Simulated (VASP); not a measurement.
Ga16SbAs15 (a cell with a defect): single point with PBE

Ga16SbAs15 (a cell with a defect):

```
Ga As Sb
1.0
    -5.66497    5.66497   -5.66497
     5.66497    5.66497    5.66497
     5.66497   -5.66497   -5.66497
Ga As Sb
16 15 1
Direct
  0.98447 0.98510 0.98797
  0.99943 0.25108 0.75303
  0.00338 0.50385 0.50169
  0.99776 0.75084 0.24897
  0.25042 0.99975 0.75308
  0.25088 0.25079 0.52094
  0.25029 0.51646 0.25340
  0.25044 0.75322 0.99982
  0.50340 0.00350 0.50179
  0.51697 0.25110 0.25439
  0.50161 0.50219 0.00427
  0.49773 0.75108 0.74889
  0.75036 0.99813 0.24889
  0.75258 0.25110 0.99991
  0.75080 0.49860 0.74927
  0.74815 0.74890 0.49766
  0.99842 0.99904 0.74576
  0.99700 0.25098 0.49947
  0.99759 0.50330 0.24999
  0.99837 0.74608 0.99800
  0.25058 0.99731 0.49990
  0.25049 0.50324 0.99767
  0.25051 0.75077 0.75026
  0.50270 0.99804 0.25013
  0.50228 0.25101 0.99792
  0.50418 0.50469 0.75342
  0.50313 0.75589 0.50272
  0.74513 0.99872 0.99767
  0.75020 0.25107 0.75018
  0.75593 0.50418 0.50321
  0.75084 0.75130 0.25049
  0.25059 0.25099 0.24702
```

| Property | Result |
| --- | --- |
| Program | VASP 6.6.1 |
| Task | single point |
| Functional | PBE |
| Potentials or basis | VASP PAW PBE potentials, release 64 (Ga_d, As, Sb) |
| Cutoff | 400 eV |
| k mesh | 1 × 1 × 1, shifted |
| Occupations | gaussian, width 0.01 eV |
| Spin | collinear spin |
| Fixed moment | 1 μB |
| Dipole correction | no |
| Charge | 1 |
| Further INCAR settings | LREAL = Auto; ALGO = Normal; EDIFF = 1e-06; NBANDS = 170; NELECT = 287.0 |

| Quantity | Value |
| --- | --- |
| Largest force | 0.026 eV/Å |
| Net moment | 1.00 μB per cell |
| Site moments | Ga +0.01, +0.00, +0.04 (each value once); As +0.04, +0.01, +0.02 (each value once); Sb +0.10 μB |
| Valence electrons inside the program's atomic spheres | Ga 11.68, 11.66, 11.67 (each value once); As 2.83, 2.85 (each value once); Sb 2.53 |

Forces on the atoms (eV/Å):
```
Ga  -0.007  0.009  0.009
Ga  -0.010  0.008  0.010
Ga  -0.001 -0.004  0.004
Ga   0.004  0.008  0.003
Ga  -0.001  0.007  0.009
Ga  -0.002  0.010  0.024
Ga   0.002  0.012  0.008
Ga  -0.001  0.000 -0.001
Ga   0.005 -0.002  0.011
Ga  -0.003  0.006  0.021
Ga  -0.009  0.007  0.007
Ga  -0.005 -0.003  0.000
Ga   0.000  0.005  0.006
Ga  -0.001 -0.004  0.005
Ga  -0.006 -0.003  0.003
Ga  -0.003  0.006 -0.005
As   0.001 -0.013 -0.003
As   0.010 -0.007 -0.012
As  -0.002 -0.009 -0.006
As  -0.003 -0.008 -0.001
As  -0.002 -0.009 -0.013
As   0.003 -0.009 -0.008
As   0.007  0.011 -0.006
As  -0.005 -0.006 -0.010
As   0.004  0.000 -0.015
As   0.014  0.001 -0.012
As  -0.002 -0.007 -0.002
As   0.003 -0.001 -0.001
As   0.009  0.004 -0.004
As   0.004  0.003 -0.006
As   0.004 -0.001 -0.006
Sb  -0.004 -0.009 -0.008
```

Run time: 15 min on 1 thread of Intel Xeon 8259CL (shared host), peak memory 0.8 GiB.

Caveat: the k points lie up to 0.78 Å⁻¹ apart; the cell carries a net charge on a neutralising background, which shifts energy and pressure; the total moment is fixed, so each spin has its own Fermi level and the state may be an excited one.
